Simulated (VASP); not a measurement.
# Sb (Fm-3m) in VASP: a series of runs

Sb is run at these levels: LDA; tasks: single point, relaxation of cell and atoms.

Everything below comes from runs of VASP 6.6.1. Logs are shortened: lines on timing, memory, paths and dates and some standing lists are left out, and cuts for length are marked.

**1. The cell of the first run**

It takes space group Fm-3m (No. 225, cubic). Conventional cell: a = 4.686 Å, b = 4.686 Å, c = 4.686 Å, α = 90.00°, β = 90.00°, γ = 90.00°. Sb (site symmetry m-3m) has 12 Sb at 3.31 Å within 4.4 Å.

This isn't the form of Sb at room conditions, which is rhombohedral.

**2. Single point, LDA**

Contents of INCAR:

```
SYSTEM = Sb
ALGO = Normal ; EDIFF = 1E-6
ENCUT = 500 ; GGA_COMPAT = .False.
ISIF = 2 ; ISMEAR = -1
LASPH = .True. ; LCHARG = .False.
LREAL = .False. ; LWAVE = .False.
NBANDS = 8 ; NELM = 120
PREC = Accurate ; SIGMA = 0.08
```

Contents of KPOINTS:

```
k-points
0
Gamma
  14 14 14
  0 0 0
```

Contents of POSCAR:

```
Sb
1.0
    0.0000000000      2.3428399224      2.3428399224
    2.3428399224      0.0000000000      2.3428399224
    2.3428399224      2.3428399224      0.0000000000
Sb
1
Direct
    0.0000000000      0.0000000000      0.0000000000
```

Potentials or basis: VASP PAW LDA potentials, release 64 (Sb).

Launch:

```sh
$ cat potpaw_LDA.64/Sb/POTCAR > POTCAR
$ mpirun -np 1 vasp_std > vasp.out
```

OUTCAR:

```text
SYSTEM = Sb
   EDIFF = 1E-6
   ENCUT = 500
   ISIF = 2
   ISMEAR = -1
   LASPH = .True.
   LREAL = .False.
   NELM = 120
   PREC = Accurate

 ion  position               nearest neighbor table
   1  0.000  0.000  0.000-

  LATTYP: Found a face centered cubic cell.
 ALAT       =     4.6856798448

  Lattice vectors:

 A1 = (   0.0000000000,   2.3428399224,   2.3428399224)
 A2 = (   2.3428399224,   0.0000000000,   2.3428399224)
 A3 = (   2.3428399224,   2.3428399224,   0.0000000000)

Analysis of symmetry for initial positions (statically):
=====================================================================
 Subroutine PRICEL returns:
 Original cell was already a primitive cell.

 Routine SETGRP: Setting up the symmetry group for a
 face centered cubic supercell.

 Subroutine GETGRP returns: Found 48 space group operations
 (whereof 48 operations were pure point group operations)
 out of a pool of 48 trial point group operations.

The static configuration has the point symmetry O_h .

Analysis of symmetry for dynamics (positions and initial velocities):
=====================================================================
 Subroutine PRICEL returns:
 Original cell was already a primitive cell.

 Routine SETGRP: Setting up the symmetry group for a
 face centered cubic supercell.

 Subroutine GETGRP returns: Found 48 space group operations
 (whereof 48 operations were pure point group operations)
 out of a pool of 48 trial point group operations.

The dynamic configuration has the point symmetry O_h .

 Subroutine INISYM returns: Found 48 space group operations
 (whereof 48 operations are pure point group operations),
 and found     1 'primitive' translations

----------------------------------------------------------------------------------------

                                     Primitive cell

  volume of cell :      25.7192

  direct lattice vectors                    reciprocal lattice vectors
     0.000000000  2.342839922  2.342839922    -0.213416203  0.213416203  0.213416203
     2.342839922  0.000000000  2.342839922     0.213416203 -0.213416203  0.213416203
     2.342839922  2.342839922  0.000000000     0.213416203  0.213416203 -0.213416203

  length of vectors
     3.313275993  3.313275993  3.313275993     0.369647706  0.369647706  0.369647706

  position of ions in fractional coordinates (direct lattice)
     0.000000000  0.000000000  0.000000000

  ion indices of the primitive-cell ions
   primitive index   ion index
[... 73 lines left out ...]
   EDIFF  = 0.1E-05   stopping-criterion for ELM
   LREAL  =      F    real-space projection
   EDIFFG = 0.1E-04   stopping-criterion for IOM
   NSW    =      0    number of steps for IOM
   IBRION =     -1    ionic relax: 0-MD 1-quasi-New 2-CG
   NFREE  =      0    steps in history (QN), initial steepest desc. (CG)
   ISIF   =      2    stress and relaxation
   ISYM   =      2    0-nonsym 1-usesym 2-fastsym
   POTIM  = 0.5000    time-step for ionic-motion
   TEBEG  =    0.0;   TEEND  =   0.0 temperature during run
   PSTRESS=    0.0 pullay stress
   NELECT =       5.0000    total number of electrons
   NUPDOWN=      -1.0000    fix difference up-down
   EMIN   =  10.00;   EMAX   =-10.00  energy-range for DOS
   EFERMI =   0.00;   METHOD = LEGACY
   ISMEAR =    -1;   SIGMA  =   0.08  broadening in eV -4-tet -1-fermi 0-gaus
   EFERMI_NEDOS =   21; number of points for ismear=-14 and -15
   IALGO  =     38    algorithm
   IMIX   =      4    mixing-type and parameters
     AMIX     =   0.40;   BMIX     =  1.00
     AMIX_MAG =   1.60;   BMIX_MAG =  1.00
  volume/ion in A,a.u.               =      25.72       173.56
  Fermi-wavevector in a.u.,A,eV,Ry     =   0.948372  1.792164 12.237218  0.899410
  Thomas-Fermi vector in A             =   2.076555
   LORBIT       =      0    0 simple, 1 ext, 2 COOP (PROOUT), +10 PAW based schemes
   GGA     = CA    functional components
   LHFCALC =     F    Hartree Fock is set to
   AEXX    =    0.0000 exact exchange contribution
   IVDW    =     0    specifies the selected vdW correction
   LEPSILON=     F    determine dielectric tensor
   LRPA    =     F    only Hartree local field effects (RPA)
 non-spin polarized calculation
  energy-cutoff  :      500.00
  volume of cell :       25.72
 maximum number of plane-waves:       664
   NGX = 13   NGY = 13   NGZ = 13

 number of electron       5.0000001 magnetization

 Free energy of the ion-electron system (eV)
  ---------------------------------------------------
  ext. energy  EPLUGINS =         0.00000000
  ---------------------------------------------------
  free energy    TOTEN  =        -4.53417805 eV

  energy without entropy =       -4.51605269  energy(sigma->0) =       -4.52511537

 E-fermi :   9.0589     XC(G=0): -10.5710

 val. band max:        9.0568947186   @ k =  -0.4286   0.4286   0.0714
 cond. band min:       9.0697536655   @ k =   0.5000   0.4286   0.0714
 fundamental gap:      0.0128589469
 Fermi energy:         9.0589070229

 k-point     1 :       0.0000    0.0000    0.0000
  band No.  band energies     occupation
      1      -4.2836      2.00000
      2      14.5918      0.00000
      3      14.5918      0.00000
      4      14.5918      0.00000
      5      18.9268      0.00000
      6      18.9268      0.00000
      7      18.9268      0.00000
      8      19.3527      0.00000
[... 243 lines left out ...]
 k-point    24 :       0.2857    0.1429    0.0000
  band No.  band energies     occupation
      1      -2.7552      2.00000
      2       8.7781      1.94196
      3      11.9255      0.00000
      4      12.2932      0.00000
      5      16.3325      0.00000
      6      17.9525      0.00000
      7      21.0982      0.00000
      8      21.3610      0.00000

 [... further k-points ...]

------------------------ aborting loop because EDIFF is reached ----------------------------------------

  FORCE on cell =-STRESS in cart. coord.  units (eV):
  Direction    XX          YY          ZZ          XY          YZ          ZX
  --------------------------------------------------------------------------------------
  -------------------------------------------------------------------------------------
  Total        0.0166499      0.0166499      0.0166499     -0.0000000     -0.0000000     -0.0000000
  in kB        1.0372043      1.0372043      1.0372043     -0.0000000     -0.0000000     -0.0000000
  external PRESSURE =       1.0372043 kB  Pullay stress =       0.0000000 kB

 VOLUME and BASIS-vectors are now :
 -----------------------------------------------------------------------------
  energy-cutoff  :      500.00
  volume of cell :       25.72
      direct lattice vectors                 reciprocal lattice vectors
     0.000000000  2.342839922  2.342839922    -0.213416203  0.213416203  0.213416203
     2.342839922  0.000000000  2.342839922     0.213416203 -0.213416203  0.213416203
     2.342839922  2.342839922  0.000000000     0.213416203  0.213416203 -0.213416203

 POSITION                                       TOTAL-FORCE (eV/Angst)
 -----------------------------------------------------------------------------------
      0.00000      0.00000      0.00000         0.000000      0.000000      0.000000
 -----------------------------------------------------------------------------------
    total drift:                                0.000000     -0.000000     -0.000000

  FREE ENERGIE OF THE ION-ELECTRON SYSTEM (eV)
  ---------------------------------------------------
  free  energy   TOTEN  =        -4.5341780515 eV

  energy  without entropy=       -4.5160526932  energy(sigma->0) =       -4.52511537
```

OSZICAR:

```text
N       E                     dE             d eps       ncg     rms          rms(c)
DAV:   1     0.453426297141E+01    0.45343E+01   -0.16085E+03  1680   0.393E+02
DAV:   2    -0.444047344248E+01   -0.89747E+01   -0.86135E+01  2352   0.526E+01
DAV:   3    -0.454166890082E+01   -0.10120E+00   -0.10041E+00  1936   0.635E+00
DAV:   4    -0.454200089824E+01   -0.33200E-03   -0.33199E-03  2560   0.452E-01
DAV:   5    -0.454200152140E+01   -0.62316E-06   -0.62391E-06  2080   0.125E-02    0.193E+00
DAV:   6    -0.453697391475E+01    0.50276E-02   -0.18685E-03  2104   0.191E-01    0.111E+00
DAV:   7    -0.453419227403E+01    0.27816E-02   -0.35664E-03  1856   0.264E-01    0.281E-02
DAV:   8    -0.453417820434E+01    0.14070E-04   -0.34439E-05  2168   0.464E-02    0.801E-03
DAV:   9    -0.453417805148E+01    0.15286E-06   -0.35715E-07  2456   0.461E-03
   1 F= -.45341781E+01 E0= -.45251154E+01  d E =-.181254E-01
```

stdout:

```text
POSCAR found type information on POSCAR Sb
 POSCAR found :  1 types and       1 ions
 scaLAPACK will be used
 LDA part: xc-table for (Slater(with rela. corr.)+CA(PZ))
 , standard interpolation
 POSCAR, INCAR and KPOINTS ok, starting setup
 FFT: planning ... GRIDC
 FFT: planning ... GRID_SOFT
 FFT: planning ... GRID
 WAVECAR not read
 entering main loop
```

Run time: 13 s. Hardware: 1 thread of Intel Xeon 8481C, shared host; peak memory 0.14 GiB.

Results:

| Quantity | Value |
| --- | --- |
| Free energy | -4.5342 eV |
| Pressure | 0.1 GPa |
| Band gap on the k mesh | zero (an odd number of electrons rules out a gap without spin polarisation) |

Levels at points of the mesh, in eV from the Fermi level:
```
           k point  band 1  band 2  band 3  band 4  band 5
(0.00, 0.00, 0.00)  -13.34    5.53    5.53    5.53    9.87
(0.50, 0.00, 0.00)   -9.36   -6.12    3.75    3.75    8.37
(0.50, 0.50, 0.00)   -7.63   -5.19    0.33    0.33    4.19
```

Caveat: spin-orbit coupling is left out, which moves the levels of the heavy elements; an odd number of electrons without spin polarisation forces a metal; a magnetic or distorted state may lie lower.

**3. Relaxation of cell and atoms, LDA**

This run uses another cell than the first one, of 28.00 Å³/atom.

Contents of INCAR:

```
SYSTEM = Sb
PREC     = Accurate       ! precision mode
ENCUT    = 500            ! plane-wave cutoff, eV
EDIFF    = 1E-7           ! SCF threshold, eV
ISMEAR   = -1             ! smearing method
SIGMA    = 0.08           ! smearing width, eV
LREAL    = .False.        ! projectors in reciprocal space
LASPH    = .True.         ! aspherical terms in the spheres
NELM     = 120            ! most SCF steps
ALGO     = Normal         ! electronic algorithm
ISIF     = 3              ! what is computed and relaxed
LWAVE    = .False.        ! write WAVECAR
LCHARG   = .False.        ! write CHGCAR
IBRION   = 2              ! ionic algorithm
NSW      = 60             ! ionic steps
EDIFFG   = -0.005         ! ionic threshold
GGA_COMPAT= .False.      
NELMIN   = 4
```

Contents of KPOINTS:

```
regular mesh
0
Gamma
  14 14 14
  0 0 0
```

Contents of POSCAR:

```
Sb
1.0
    0.0000000000      2.4101422642      2.4101422642
    2.4101422642      0.0000000000      2.4101422642
    2.4101422642      2.4101422642      0.0000000000
Sb
1
Direct
    0.0000000000      0.0000000000      0.0000000000
```

Potentials or basis: VASP PAW LDA potentials, release 64 (Sb).

Launch:

```sh
$ cat potpaw_LDA.64/Sb/POTCAR > POTCAR
$ mpirun -np 1 vasp_std > vasp.out
```

OUTCAR:

```text
SYSTEM = Sb
   PREC = Accurate
   ENCUT = 500
   EDIFF = 1E-7
   ISMEAR = -1
   LREAL = .False.
   LASPH = .True.
   NELM = 120
   ISIF = 3
   IBRION = 2
   NSW = 60
   EDIFFG = -0.005
   NELMIN = 4

 ion  position               nearest neighbor table
   1  0.000  0.000  0.000-

  LATTYP: Found a face centered cubic cell.
 ALAT       =     4.8202845284

  Lattice vectors:

 A1 = (   0.0000000000,   2.4101422642,   2.4101422642)
 A2 = (   2.4101422642,   0.0000000000,   2.4101422642)
 A3 = (   2.4101422642,   2.4101422642,   0.0000000000)

Analysis of symmetry for initial positions (statically):
=====================================================================
 Subroutine PRICEL returns:
 Original cell was already a primitive cell.

 Routine SETGRP: Setting up the symmetry group for a
 face centered cubic supercell.

 Subroutine GETGRP returns: Found 48 space group operations
 (whereof 48 operations were pure point group operations)
 out of a pool of 48 trial point group operations.

The static configuration has the point symmetry O_h .

Analysis of symmetry for dynamics (positions and initial velocities):
=====================================================================
[... 165 lines left out ...]
  Total       -0.8574720     -0.8574720     -0.8574720     -0.0000000     -0.0000000     -0.0000000
  in kB      -49.0650785    -49.0650785    -49.0650785     -0.0000000     -0.0000000     -0.0000000
  external PRESSURE =     -49.0650785 kB  Pullay stress =       0.0000000 kB
[... 57 lines left out ...]
--------------------------------------- Ionic step        3  -------------------------------------------

 number of electron       5.0000000 magnetization

 Free energy of the ion-electron system (eV)
  ---------------------------------------------------
  ext. energy  EPLUGINS =         0.00000000
  ---------------------------------------------------
  free energy    TOTEN  =        -4.53425549 eV

  energy without entropy =       -4.51609920  energy(sigma->0) =       -4.52517735

 E-fermi :   9.0363     XC(G=0): -10.5640

 val. band max:        9.0349062882   @ k =  -0.4286   0.4286   0.0714
 cond. band min:       9.0478775433   @ k =   0.5000   0.4286   0.0714
 fundamental gap:      0.0129712550
 Fermi energy:         9.0363350035

 k-point     1 :       0.0000    0.0000    0.0000
  band No.  band energies     occupation
      1      -4.2930      2.00000
      2      14.5565      0.00000
      3      14.5565      0.00000
      4      14.5565      0.00000
      5      18.8987      0.00000
      6      18.8987      0.00000
[... 199 lines left out ...]
 k-point    24 :       0.2857    0.1429    0.0000
  band No.  band energies     occupation
      1      -2.7671      2.00000
      2       8.7534      1.94343
      3      11.8974      0.00000
      4      12.2626      0.00000
      5      16.3081      0.00000
      6      17.9248      0.00000

 [... further k-points ...]

------------------------ aborting loop because EDIFF is reached ----------------------------------------

  FORCE on cell =-STRESS in cart. coord.  units (eV):
  Direction    XX          YY          ZZ          XY          YZ          ZX
  --------------------------------------------------------------------------------------
  -------------------------------------------------------------------------------------
  Total       -0.0007909     -0.0007909     -0.0007909      0.0000000     -0.0000000      0.0000000
  in kB       -0.0491907     -0.0491907     -0.0491907      0.0000000     -0.0000000      0.0000000
  external PRESSURE =      -0.0491907 kB  Pullay stress =       0.0000000 kB
[... 16 lines left out ...]
  FREE ENERGIE OF THE ION-ELECTRON SYSTEM (eV)
  ---------------------------------------------------
  free  energy   TOTEN  =        -4.5342554897 eV

  energy  without entropy=       -4.5160992006  energy(sigma->0) =       -4.52517735

 reached required accuracy - stopping structural energy minimisation
```

CONTCAR:

```text
Sb
   1.00000000000000
    -0.0000000000000000    2.3441178321881959    2.3441178321881959
     2.3441178321881959   -0.0000000000000000    2.3441178321881959
     2.3441178321881959    2.3441178321881959    0.0000000000000000
  Sb
     1
Direct
     0.0000000000000000    0.0000000000000000    0.0000000000000000

  0.00000000E+00  0.00000000E+00  0.00000000E+00
```

Run time: 58 s. Hardware: 1 thread of AMD EPYC (Zen 3), shared host; peak memory 0.12 GiB.

Results:

```yaml
Free_energy: -4.5343 eV
Relaxed_volume: 25.76 Å³/atom
Relaxed_cell: a = 3.315 Å, b = 3.315 Å, c = 3.315 Å, α = 60.00°, β = 60.00°, γ = 60.00°
Space_group_after_relaxing_to_0.1_Å: Fm-3m (No. 225)
Energy_gained_by_relaxing: 37.1 meV/atom
Ionic_steps: 3
Pressure_after_relaxing: 0.0 GPa
Band_gap_on_the_k_mesh: zero (an odd number of electrons rules out a gap without spin polarisation)
```

The path:
| step | energy change (eV) | largest force (eV/Å) | pressure (GPa) | volume (Å³) |
| --- | --- | --- | --- | --- |
| 1 | 0.0000 | 0.0000 | -4.91 | 28.00 |
| 2 | -0.0260 | 0.0000 | 3.40 | 24.67 |
| 3 | -0.0371 | 0.0000 | 0.00 | 25.76 |

Final structure:
```
CELL_PARAMETERS angstrom
0.00000 2.34412 2.34412
2.34412 0.00000 2.34412
2.34412 2.34412 0.00000
ATOMIC_POSITIONS crystal
Sb 0.00000 0.00000 0.00000
```

Caveat: spin-orbit coupling is left out, which moves the levels of the heavy elements; an odd number of electrons without spin polarisation forces a metal; a magnetic or distorted state may lie lower.
